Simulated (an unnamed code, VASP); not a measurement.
## Two plane-wave programs on HfRu

```
Hf Ru
1.0
     3.22500    0.00000    0.00000
     0.00000    3.22500    0.00000
     0.00000    0.00000    3.22500
Hf Ru
1 1
Direct
  0.00000 0.00000 0.00000
  0.59302 0.50000 0.50000
```

Change from the starting cell: all Ru atoms moved -0.300 Å, as atom 2 towards its neighbour atom 2 (Ru) at 3.225 Å.

Alike in both runs: task single point; functional r2SCAN; k mesh 14 × 14 × 14; occupations gaussian, width 0.15 eV; no spin polarisation.

|  | VASP | unnamed code |
| --- | --- | --- |
| version | VASP 6.6.1 | unnamed code |
| potentials or method | VASP PAW PBE potentials, release 64 (Hf_pv, Ru_pv) | scalar-relativistic, plane waves, PAW |
| plane-wave cutoff (eV) | 520 | 500 |
| valence electrons in the cell | 24 | 42 |

```csv
,VASP,unnamed code,unnamed code less VASP
gap on the k mesh at the Fermi level (eV),none,none,-
pressure (GPa),5.7,6.7,+0.93
"traceless stress, the component that is largest in VASP (GPa)",-2.11,-2.17,-0.065
rms of the force components (eV/Å),1.116,1.126,+0.0095
```

VASP's potentials were made for PBE, not for r2SCAN. Atom by atom the forces differ by 0.010 eV/Å (rms over components). A gap of «none» marks a metal or a gap that the smearing closes. VASP's potentials hold 24 valence electrons a cell and the unnamed code's 42, so a difference there can come from the potentials and not from the codes.

Spin-orbit coupling is off throughout.

Cost of the runs:

- unnamed code: 39 s of wall time on 1 thread of a virtual AMD Turin (Zen 5), started by `dft run input.yaml --threads 1 --pin off --max-ram 2560MiB --backend cpu --events-out ev --progress --plain --runs-dir out`.

Each time is that of a single run on a shared host, so it is rough. A run may also have computed things that aren't shown. The unnamed code was a development build.
